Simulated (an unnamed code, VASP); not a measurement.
Zr3TiC4: VASP beside the unnamed code

Contents of INCAR:

```
PREC     = Accurate       # precision mode
ENCUT    = 600            # plane-wave cutoff, eV
EDIFF    = 1E-6           # SCF threshold, eV
ISMEAR   = 0              # smearing method
SIGMA    = 0.1            # smearing width, eV
LREAL    = False          # projectors in reciprocal space
LASPH    = True           # aspherical terms in the spheres
NELM     = 80             # most SCF steps
ALGO     = Normal         # electronic algorithm
ISIF     = 3              # what is computed and relaxed
LWAVE    = False          # write WAVECAR
LCHARG   = False          # write CHGCAR
GGA      = PE             # functional
IBRION   = 2              # ionic algorithm
NSW      = 100            # ionic steps
EDIFFG   = -0.01          # ionic threshold
```

Contents of KPOINTS:

```
regular mesh
0
Gamma
  12 12 4
```

File POSCAR:

```
Zr3TiC4
1.0
    3.2789764871      0.0000000000      0.0000000000
    0.0000000000      3.2789764871      0.0000000000
    0.0000000000      0.0000000000      9.2327630329
Zr Ti C
3 1 4
Direct
    0.0000000000      0.0000000000      0.2427312101
    0.5000000000      0.5000000000      0.5000000000
    0.0000000000      0.0000000000      0.7572687899
    0.5000000000      0.5000000000      0.0000000000
    0.0000000000      0.0000000000      0.0000000000
    0.5000000000      0.5000000000      0.2397057030
    0.0000000000      0.0000000000      0.5000000000
    0.5000000000      0.5000000000      0.7602942970
```

Input for the unnamed code:

```yaml
crystal:
  lattice:
    - [3.2789764692, 0.0, 0.0]
    - [0.0, 3.2789764692, 0.0]
    - [0.0, 0.0, 9.2327632625]
  atoms:
    - { symbol: Zr, position: [0.0, 0.0, 0.2427312547] }
    - { symbol: Zr, position: [0.5, 0.5, 0.5] }
    - { symbol: Zr, position: [0.0, 0.0, 0.7572687453] }
    - { symbol: Ti, position: [0.5, 0.5, 0.0] }
    - { symbol: C, position: [0.0, 0.0, 0.0] }
    - { symbol: C, position: [0.5, 0.5, 0.2397057043] }
    - { symbol: C, position: [0.0, 0.0, 0.5] }
    - { symbol: C, position: [0.5, 0.5, 0.7602942957] }
basis:
  ecutwfc: 420
kpoints:
  mp_grid: { grid: [12, 12, 4] }
hamiltonian:
  xc: pbe
scf:
  occupations: { method: gaussian, width: 0.1 }
output:
  forces: true
  stress: true
  eigenvalues: true
  write_density: true
  write_potential: true
  elf: true
  volumetric_format: npy
relax:
  adjacent_minimum: "off"
  f_tol: 0.01
  max_steps: 80
  cell: { stress_tol: 0.05 }
```

Alike in both runs: task relaxation of cell and atoms; functional PBE; k mesh 12 × 12 × 4; occupations gaussian, width 0.1 eV; no spin polarisation.

|  | VASP | unnamed code |
| --- | --- | --- |
| version | VASP 6.6.1 | unnamed code |
| potentials or method | VASP PAW PBE potentials, release 64 (Zr_sv, Ti_sv, C) | scalar-relativistic, plane waves, PAW |
| plane-wave cutoff (eV) | 600 | 420 |
| valence electrons in the cell | 64 | 64 |

VASP gave:

- gap on the k mesh at the Fermi level, each at its own relaxed structure (eV): none
- relaxed volume (Å³/atom): 12.42
- relaxed length of the cell vector where the two differ most in proportion (Å): 9.237

What did the unnamed code give for the same quantities?

gap on the k mesh at the Fermi level, each at its own relaxed structure (eV): none; relaxed volume (Å³/atom): 12.41; relaxed length of the cell vector where the two differ most in proportion (Å): 9.233.

A gap of «none» marks a metal or a gap that the smearing closes.

Cost of the runs:

- unnamed code: 63 s of wall time on 1 thread of an Arm Neoverse V2, started by `dft run input.yaml --threads 1 --pin off --max-ram 2560MiB --backend cpu --events-out ev --progress --plain --runs-dir out`.

Each run was timed once on a host shared with other jobs, which can slow it. The unnamed code's time covers its whole relaxation, of 4 steps. The unnamed code was a development build.
